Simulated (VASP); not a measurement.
# Na4ICl3 (P4/mmm) in VASP: notebook

The runs below take Na4ICl3 through single point, with PBE.

Program: VASP 6.6.1. These are calculated values, not measurements. Logs are shortened: lines on timing, memory, paths and dates and some standing lists are left out, and cuts for length are marked.

### 1 The cell of the first run

Symmetry: P4/mmm, No. 123, tetragonal system. The conventional cell has a = 3.711 Å, b = 3.711 Å, c = 14.610 Å, α = 90.00°, β = 90.00°, γ = 90.00°. Na (site symmetry 4mm) has 4 Cl at 3.15 Å and 4 I at 3.33 Å and 6 Na at 3.50 to 4.11 Å within 4.2 Å. Na (site symmetry 4mm) has 8 Cl at 3.16 Å and 6 Na at 3.50 to 3.71 Å within 4.2 Å. Within 4.4 Å of I (site symmetry 4/mmm) lie 8 Na at 3.33 Å and 4 I at 3.71 Å and 2 Cl at 3.80 Å. Within 4.1 Å of Cl (site symmetry 4mm) lie 8 Na at 3.15 to 3.16 Å and 5 Cl at 3.51 to 3.71 Å and 1 I at 3.80 Å. Within 4.2 Å of Cl (site symmetry 4/mmm) lie 8 Na at 3.16 Å and 6 Cl at 3.51 to 3.71 Å.

The cell was generated, and may not be a known phase.

### 2 Single point, PBE

INCAR reads:

```
SYSTEM = Na4ICl3
PREC = Accurate
ENCUT = 500
EDIFF = 1E-6
ISMEAR = 0
SIGMA = 0.15
LREAL = .FALSE.
LASPH = .TRUE.
NELM = 120
ALGO = Normal
ISIF = 2
LWAVE = .FALSE.
LCHARG = .FALSE.
GGA = PE
NBANDS = 38
GGA_COMPAT = .FALSE.
```

KPOINTS reads:

```
Automatic mesh
0
G
  3 3 1
  0 0 0
```

POSCAR reads:

```
Na4ICl3
1.0
    3.7110663383      0.0000000000      0.0000000000
    0.0000000000      3.7110663383      0.0000000000
    0.0000000000      0.0000000000     14.6095132953
Na I Cl
4 1 3
Direct
    0.0000000000      0.0000000000      0.8592862735
    0.0000000000      0.0000000000      0.1407137265
    0.0000000000      0.0000000000      0.3800386208
    0.0000000000      0.0000000000      0.6199613792
    0.5000000000      0.5000000000      0.0000000000
    0.5000000000      0.5000000000      0.2599891822
    0.5000000000      0.5000000000      0.5000000000
    0.5000000000      0.5000000000      0.7400108178
```

Potentials or basis: VASP PAW PBE potentials, release 64 (Na_pv, I, Cl).

Launch:

```bash
cat potpaw_PBE.64/Na_pv/POTCAR potpaw_PBE.64/I/POTCAR potpaw_PBE.64/Cl/POTCAR > POTCAR
mpirun -np 1 vasp_std > vasp.out
```

OUTCAR:

```text
SYSTEM = Na4ICl3
   PREC = Accurate
   ENCUT = 500
   EDIFF = 1E-6
   ISMEAR = 0
   LREAL = .FALSE.
   LASPH = .TRUE.
   NELM = 120
   ISIF = 2
   GGA = PE

 ion  position               nearest neighbor table
   1  0.000  0.000  0.859-
   2  0.000  0.000  0.141-
   3  0.000  0.000  0.380-
   4  0.000  0.000  0.620-
   5  0.500  0.500  0.000-
   6  0.500  0.500  0.260-
   7  0.500  0.500  0.500-
   8  0.500  0.500  0.740-

  LATTYP: Found a simple tetragonal cell.
 ALAT       =     3.7110663383
 C/A-ratio  =     3.9367426943

  Lattice vectors:

 A1 = (   3.7110663383,   0.0000000000,   0.0000000000)
 A2 = (   0.0000000000,   3.7110663383,   0.0000000000)
 A3 = (   0.0000000000,   0.0000000000,  14.6095132953)

Analysis of symmetry for initial positions (statically):
=====================================================================
 Subroutine PRICEL returns:
 Original cell was already a primitive cell.

 Routine SETGRP: Setting up the symmetry group for a
 simple tetragonal supercell.

 Subroutine GETGRP returns: Found 16 space group operations
 (whereof 16 operations were pure point group operations)
 out of a pool of 16 trial point group operations.

The static configuration has the point symmetry D_4h.

Analysis of symmetry for dynamics (positions and initial velocities):
=====================================================================
 Subroutine PRICEL returns:
 Original cell was already a primitive cell.

 Routine SETGRP: Setting up the symmetry group for a
 simple tetragonal supercell.

 Subroutine GETGRP returns: Found 16 space group operations
 (whereof 16 operations were pure point group operations)
 out of a pool of 16 trial point group operations.

The dynamic configuration has the point symmetry D_4h.

 Subroutine INISYM returns: Found 16 space group operations
 (whereof 16 operations are pure point group operations),
 and found     1 'primitive' translations

----------------------------------------------------------------------------------------

                                     Primitive cell

  volume of cell :     201.2024

  direct lattice vectors                    reciprocal lattice vectors
     3.711066338  0.000000000  0.000000000     0.269464329  0.000000000  0.000000000
     0.000000000  3.711066338  0.000000000     0.000000000  0.269464329  0.000000000
     0.000000000  0.000000000 14.609513295     0.000000000  0.000000000  0.068448550

  length of vectors
     3.711066338  3.711066338 14.609513295     0.269464329  0.269464329  0.068448550

  position of ions in fractional coordinates (direct lattice)
     0.000000000  0.000000000  0.859286273
     0.000000000  0.000000000  0.140713727
     0.000000000  0.000000000  0.380038621
     0.000000000  0.000000000  0.619961379
     0.500000000  0.500000000  0.000000000
     0.500000000  0.500000000  0.259989182
     0.500000000  0.500000000  0.500000000
     0.500000000  0.500000000  0.740010818

  ion indices of the primitive-cell ions
   primitive index   ion index
                 1           1
                 2           2
                 3           3
                 4           4
                 5           5
                 6           6
                 7           7
                 8           8

----------------------------------------------------------------------------------------

 KPOINTS: Automatic mesh

Automatic generation of k-mesh.
 Grid dimensions read from file:
 generate k-points for:    3    3    1

 Generating k-lattice:

  Cartesian coordinates                     Fractional coordinates (reciprocal lattice)
     0.089821443  0.000000000  0.000000000     0.333333333  0.000000000  0.000000000
     0.000000000  0.089821443  0.000000000     0.000000000  0.333333333  0.000000000
     0.000000000  0.000000000  0.068448550     0.000000000  0.000000000  1.000000000

  Length of vectors
     0.089821443  0.089821443  0.068448550

  Shift w.r.t. Gamma in fractional coordinates (k-lattice)
     0.000000000  0.000000000  0.000000000

 Subroutine IBZKPT returns following result:
 ===========================================

 Found      3 irreducible k-points:

 Following reciprocal coordinates:
            Coordinates               Weight
  0.000000  0.000000  0.000000      1.000000
  0.333333  0.000000  0.000000      4.000000
  0.333333  0.333333  0.000000      4.000000
   k-points           NKPTS =      3   k-points in BZ     NKDIM =      3   number of bands    NBANDS=     38
   number of dos      NEDOS =    301   number of ions     NIONS =      8
   total plane-waves  NPLWV =  84672
   dimension x,y,z NGX =    28 NGY =   28 NGZ =  108
   dimension x,y,z NGXF=    56 NGYF=   56 NGZF=  216
   ions per type =               4   1   3
   NGX,Y,Z   is equivalent  to a cutoff of  12.54, 12.54, 12.29 a.u.
   NGXF,Y,Z  is equivalent  to a cutoff of  25.09, 25.09, 24.58 a.u.
 SYSTEM =  Na4ICl3
   PREC   = accura    normal or accurate (medium, high low for compatibility)
   ISTART =      0    job   : 0-new  1-cont  2-samecut
   ICHARG =      2    charge: 1-file 2-atom 10-const
   ISPIN  =      1    spin polarized calculation?
   LNONCOLLINEAR =      F non collinear calculations
   LSORBIT =      F    spin-orbit coupling
   LASPH  =      T    aspherical Exc in radial PAW
   ENCUT  =  500.0 eV  36.75 Ry    6.06 a.u.   6.77  6.77 26.64*2*pi/ulx,y,z
   NELM   =    120;   NELMIN=  2; NELMDL= -5     # of ELM steps
   EDIFF  = 0.1E-05   stopping-criterion for ELM
   LREAL  =      F    real-space projection
   EDIFFG = 0.1E-04   stopping-criterion for IOM
   NSW    =      0    number of steps for IOM
   IBRION =     -1    ionic relax: 0-MD 1-quasi-New 2-CG
   NFREE  =      0    steps in history (QN), initial steepest desc. (CG)
   ISIF   =      2    stress and relaxation
   ISYM   =      2    0-nonsym 1-usesym 2-fastsym
   POTIM  = 0.5000    time-step for ionic-motion
   TEBEG  =    0.0;   TEEND  =   0.0 temperature during run
   PSTRESS=    0.0 pullay stress
   NELECT =      56.0000    total number of electrons
   NUPDOWN=      -1.0000    fix difference up-down
   EMIN   =  10.00;   EMAX   =-10.00  energy-range for DOS
   EFERMI =   0.00;   METHOD = LEGACY
   ISMEAR =     0;   SIGMA  =   0.15  broadening in eV -4-tet -1-fermi 0-gaus
   EFERMI_NEDOS =   21; number of points for ismear=-14 and -15
   IALGO  =     38    algorithm
   IMIX   =      4    mixing-type and parameters
     AMIX     =   0.40;   BMIX     =  1.00
     AMIX_MAG =   1.60;   BMIX_MAG =  1.00
  volume/ion in A,a.u.               =      25.15       169.72
  Fermi-wavevector in a.u.,A,eV,Ry     =   1.068874  2.019879 15.544537  1.142491
  Thomas-Fermi vector in A             =   2.204536
   LORBIT       =      0    0 simple, 1 ext, 2 COOP (PROOUT), +10 PAW based schemes
   GGA     = PE    functional components
   LHFCALC =     F    Hartree Fock is set to
   AEXX    =    0.0000 exact exchange contribution
   IVDW    =     0    specifies the selected vdW correction
   LEPSILON=     F    determine dielectric tensor
   LRPA    =     F    only Hartree local field effects (RPA)
 non-spin polarized calculation
 Gauss-broadening in eV      SIGMA  =   0.15
  energy-cutoff  :      500.00
  volume of cell :      201.20
 maximum number of plane-waves:      5125
 NGX is ok and might be reduce to    28

 number of electron      55.9999975 magnetization

 Free energy of the ion-electron system (eV)
  ---------------------------------------------------
  ext. energy  EPLUGINS =         0.00000000
  ---------------------------------------------------
  free energy    TOTEN  =       -23.90046940 eV

  energy without entropy =      -23.90046940  energy(sigma->0) =      -23.90046940

 E-fermi :   2.8975     XC(G=0):  -8.0912

 val. band max:        2.2231632389   @ k =   0.3333   0.0000   0.0000
 cond. band min:       3.8975495398   @ k =   0.0000   0.0000   0.0000
 fundamental gap:      1.6743863009
 Fermi energy:         2.8975074795

 k-point     1 :       0.0000    0.0000    0.0000
  band No.  band energies     occupation
      1     -22.1316      2.00000
      2     -22.1138      2.00000
      3     -22.0911      2.00000
      4     -22.0911      2.00000
      5     -22.0894      2.00000
      6     -22.0894      2.00000
[... 30 lines left out ...]
     37       9.2105      0.00000
     38       9.3847      0.00000

 k-point     2 :       0.3333    0.0000    0.0000
  band No.  band energies     occupation
      1     -22.1290      2.00000
      2     -22.1121      2.00000
      3     -22.1064      2.00000
      4     -22.1038      2.00000
      5     -22.0897      2.00000
      6     -22.0881      2.00000
[... 30 lines left out ...]
     37       9.2890      0.00000
     38      10.1592      0.00000

 k-point     3 :       0.3333    0.3333    0.0000
  band No.  band energies     occupation
      1     -22.1270      2.00000
      2     -22.1106      2.00000
      3     -22.1044      2.00000
      4     -22.1036      2.00000
      5     -22.1020      2.00000
      6     -22.1015      2.00000
[... 30 lines left out ...]
     37       8.5050      0.00000
     38       8.5082      0.00000

------------------------ aborting loop because EDIFF is reached ----------------------------------------

  FORCE on cell =-STRESS in cart. coord.  units (eV):
  Direction    XX          YY          ZZ          XY          YZ          ZX
  --------------------------------------------------------------------------------------
  -------------------------------------------------------------------------------------
  Total        0.0156576      0.0156576      0.3297205      0.0000000     -0.0000000      0.0000000
  in kB        0.1246819      0.1246819      2.6255685      0.0000000     -0.0000000      0.0000000
  external PRESSURE =       0.9583107 kB  Pullay stress =       0.0000000 kB

 VOLUME and BASIS-vectors are now :
 -----------------------------------------------------------------------------
  energy-cutoff  :      500.00
  volume of cell :      201.20
      direct lattice vectors                 reciprocal lattice vectors
     3.711066338  0.000000000  0.000000000     0.269464329  0.000000000  0.000000000
     0.000000000  3.711066338  0.000000000     0.000000000  0.269464329  0.000000000
     0.000000000  0.000000000 14.609513295     0.000000000  0.000000000  0.068448550

 POSITION                                       TOTAL-FORCE (eV/Angst)
 -----------------------------------------------------------------------------------
      0.00000      0.00000     12.55375        -0.000000     -0.000000      0.007753
      0.00000      0.00000      2.05576        -0.000000     -0.000000     -0.007753
      0.00000      0.00000      5.55218        -0.000000     -0.000000     -0.001201
      0.00000      0.00000      9.05733        -0.000000     -0.000000      0.001201
      1.85553      1.85553      0.00000        -0.000000     -0.000000      0.000000
      1.85553      1.85553      3.79832         0.000000      0.000000      0.001157
      1.85553      1.85553      7.30476        -0.000000     -0.000000      0.000000
      1.85553      1.85553     10.81120        -0.000000      0.000000     -0.001157
 -----------------------------------------------------------------------------------
    total drift:                               -0.000000      0.000000      0.000000

  FREE ENERGIE OF THE ION-ELECTRON SYSTEM (eV)
  ---------------------------------------------------
  free  energy   TOTEN  =       -23.9004694039 eV

  energy  without entropy=      -23.9004694038  energy(sigma->0) =      -23.90046940
```

Wall time 37 s (1 thread of Intel Xeon 8481C, shared host); peak memory 0.27 GiB.

Results:

```yaml
Free_energy: -23.9005 eV
Pressure: 0.1 GPa
Largest_force: 0.008 eV/Å
Band_gap_on_the_k_mesh: 1.67 eV (least direct gap 2.05 eV)
```

Forces on the atoms (eV/Å):
```
Na   0.000  0.000  0.008
Na   0.000  0.000 -0.008
Na   0.000  0.000 -0.001
Na   0.000  0.000  0.001
I    0.000  0.000  0.000
Cl   0.000  0.000  0.001
Cl   0.000  0.000  0.000
Cl   0.000  0.000 -0.001
```

Stress tensor (GPa, compression positive):
```
0.01 0.00 0.00
0.00 0.01 0.00
0.00 0.00 0.26
```

Caveat: the k points lie up to 0.56 Å⁻¹ apart; spin-orbit coupling is left out, which moves the levels of the heavy elements. A k mesh can miss the band edges.

(Part 1 of 2 ends here.)
